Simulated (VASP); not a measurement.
Set up this calculation in VASP 6.6.1, as the native input.

```yaml
Task: single point
Functional: PBEsol
Potentials_or_basis: VASP PAW PBE potentials, release 64 (Cd)
Cutoff: 520 eV
k_mesh: 14 × 14 × 7
Occupations: fermi-dirac, width 0.05 eV
Spin: no spin polarisation
Dipole_correction: no
Further_INCAR_settings: ALGO = Normal; EDIFF = 1e-06; NBANDS = 19
```

The structure of Cd lies in POSCAR:

```
Cd
1.0
    2.9986007155      0.0000000000      0.0000000000
   -1.4993003577      2.5968643954      0.0000000000
    0.0000000000      0.0000000000      5.6548540644
Cd
2
Direct
    0.3333333333      0.6666666667      0.2500000000
    0.6666666667      0.3333333333      0.7500000000
```

The input as run:

INCAR

```
PREC     = Accurate       # precision mode
ENCUT    = 520            # plane-wave cutoff, eV
EDIFF    = 1E-6           # SCF threshold, eV
ISMEAR   = -1             # smearing method
SIGMA    = 0.05           # smearing width, eV
LREAL    = False          # projectors in reciprocal space
LASPH    = True           # aspherical terms in the spheres
NELM     = 100            # most SCF steps
ALGO     = Normal         # electronic algorithm
ISIF     = 2              # what is computed and relaxed
LWAVE    = False          # write WAVECAR
LCHARG   = False          # write CHGCAR
GGA      = PS             # functional
NBANDS   = 19             # bands
```

KPOINTS

```
Automatic mesh
0
Gamma
  14 14 7
```

Potentials or basis: VASP PAW PBE potentials, release 64 (Cd).

Command:

```bash
$ cat potpaw_PBE.64/Cd/POTCAR > POTCAR
$ mpirun -np 1 vasp_std > vasp.out
```

Results of the run:

The pressure is -2.1 GPa and the band gap on the k mesh is zero (bands 12 and 13 overlap by 4.26 eV).

Caveat: the PAW data sets were made with another functional, which shifts forces and pressure a little.

Wall time 26 s on 1 thread of Intel(R) Xeon(R) 6975P-C (Granite Rapids), with other jobs on the host, peak memory 0.19 GiB.
